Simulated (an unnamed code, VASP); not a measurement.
# One calculation of Hf2Si, two programs

```
CELL_PARAMETERS angstrom
6.51065 0.00000 0.00000
0.00000 6.51065 0.00000
0.05143 0.00000 5.14322
ATOMIC_POSITIONS crystal
Hf 0.15672 0.34329 0.00083
Hf 0.84328 0.34329 0.49917
Hf 0.84328 0.65671 0.99917
Hf 0.15672 0.65671 0.50083
Hf 0.65672 0.84329 0.50083
Hf 0.34328 0.84329 0.99917
Hf 0.34328 0.15671 0.49917
Hf 0.65672 0.15671 0.00083
Si 0.00000 0.99972 0.25000
Si 0.00000 0.00028 0.75000
Si 0.50000 0.49972 0.75000
Si 0.50000 0.50028 0.25000
```

Change from the starting cell: shear of c along a, cell held, atoms relaxed: +1.0 %.

Alike in both runs: functional PBEsol; k mesh 6 × 6 × 8; occupations gaussian, width 0.1 eV; no spin polarisation.

The unnamed code relaxed the structure, and its values are those at the end. VASP's run is a single point on that final structure, the one shown.

|  | VASP | unnamed code |
| --- | --- | --- |
| version | VASP 6.6.1 | unnamed code |
| potentials or method | VASP PAW PBE potentials, release 64 (Hf_pv, Si), cutoff 520 eV | scalar-relativistic, plane waves, PAW |
| valence electrons in the cell | 96 | 224 |

|  | VASP | unnamed code | unnamed code less VASP |
| --- | --- | --- | --- |
| gap on the k mesh at the Fermi level (eV) | none | none | - |
| pressure (GPa) | -0.1 | 0.0 | +0.17 |
| rms of the force components (eV/Å) | 0.005 | 0.001 | -0.0044 |

VASP's potentials were made for PBE, not for PBEsol. A gap of «none» marks a metal or a gap that the smearing closes. The functional is the same, so the differences come from potentials, cutoffs and numerics. VASP's potentials hold 96 valence electrons a cell and the unnamed code's 224, so a difference there can come from the potentials and not from the codes. The unnamed code's warnings: stress scf threshold loose.

Neither program's run includes spin-orbit coupling.

How long it took:

|  | unnamed code | VASP |
| --- | --- | --- |
| wall time | 187 s | not given |
| run on | 1 thread | 1 core |
| processor | AMD EPYC 9R45 (Zen 5) | virtual AMD Turin |
| launch command | `dft run input.yaml --threads 1 --pin off --max-ram 2560MiB --backend cpu --events-out ev --progress --plain --runs-dir out` | `mpirun -np 1 vasp_std > vasp.out` |

Each run was timed once on a shared host, so it is rough. The unnamed code's time covers its whole relaxation, of 3 steps. The unnamed code was a development build. These times show the scale of the cost.
